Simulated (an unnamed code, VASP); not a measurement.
# SnO2 in VASP and in the unnamed code

INCAR

```
PREC = Accurate
ENCUT = 520
EDIFF = 1E-7
ISMEAR = 0
SIGMA = 0.05
LREAL = False
LASPH = True
NELM = 60
ALGO = Normal
ISIF = 2
LWAVE = False
LCHARG = False
GGA = PE
IVDW = 12
NBANDS = 35
```

File KPOINTS:

```
Automatic mesh
0
Gamma
  12 12 4
```

Contents of POSCAR:

```
SnO2
1.0
    3.1263394621      0.0000000000      0.0000000000
   -1.5631697310      2.7074893951      0.0000000000
    0.0000000000      0.0000000000     10.6836398439
Sn O
2 4
Direct
    0.0000000000      0.0000000000      0.5000000000
    0.0000000000      0.0000000000      0.0000000000
    0.6666666667      0.3333333333      0.4017901367
    0.6666666667      0.3333333333      0.0982098633
    0.3333333333      0.6666666667      0.5982098633
    0.3333333333      0.6666666667      0.9017901367
```

Input for the unnamed code:

```yaml
crystal:
  lattice:
    - [3.1263394621, 0.0, 0.0]
    - [-1.563169731, 2.7074893951, 0.0]
    - [0.0, 0.0, 10.6836398439]
  atoms:
    - { symbol: Sn, position: [0.0, 0.0, 0.5] }
    - { symbol: Sn, position: [0.0, 0.0, 0.0] }
    - { symbol: O, position: [0.6666666667, 0.3333333333, 0.4017901367] }
    - { symbol: O, position: [0.6666666667, 0.3333333333, 0.0982098633] }
    - { symbol: O, position: [0.3333333333, 0.6666666667, 0.5982098633] }
    - { symbol: O, position: [0.3333333333, 0.6666666667, 0.9017901367] }
basis:
  ecutwfc: 520.0
kpoints:
  mp_grid: { grid: [12, 12, 4] }
hamiltonian:
  xc: pbe
  dispersion: d3bj
scf:
  occupations: { method: gaussian, width: 0.05 }
output:
  forces: true
  stress: true
  eigenvalues: true
```

Alike in both runs: task single point; functional PBE; dispersion D3(BJ); k mesh 12 × 12 × 4; occupations gaussian, width 0.05 eV; no spin polarisation.

|  | VASP | unnamed code |
| --- | --- | --- |
| version | VASP 6.6.1 | unnamed code |
| potentials or method | VASP PAW PBE potentials, release 64 (Sn_d, O) | scalar-relativistic, plane waves, PAW |
| plane-wave cutoff (eV) | 520 | 520 |
| valence electrons in the cell | 52 | 52 |

```csv
,VASP,unnamed code,unnamed code less VASP
gap on the k mesh at the Fermi level (eV),2.62,2.65,+0.028
least direct gap on the mesh (eV),3.03,3.05,+0.022
pressure (GPa),7.1,6.5,-0.65
"traceless stress, the component that is largest in VASP (GPa)",-6.74,-6.39,+0.347
rms of the force components (eV/Å),0.077,0.046,-0.0301
```

Atom by atom the forces differ by 0.030 eV/Å (rms over components).

Run times:

|  | VASP | unnamed code |
| --- | --- | --- |
| wall time | not given | 3.1 s |
| run on | 1 core | 1 thread |
| processor | virtual AMD Turin | AMD EPYC 9R45 (Zen 5) |
| launch command | `mpirun -np 1 vasp_std > vasp.out` | `dft run input.yaml --threads 1 --pin off --max-ram 2048MiB --backend cpu --events-out ev --progress --plain --runs-dir out` |

Each time is that of a single run on a host shared with other jobs, which can slow it. A time includes anything else that the run computed. The unnamed code was a development build.
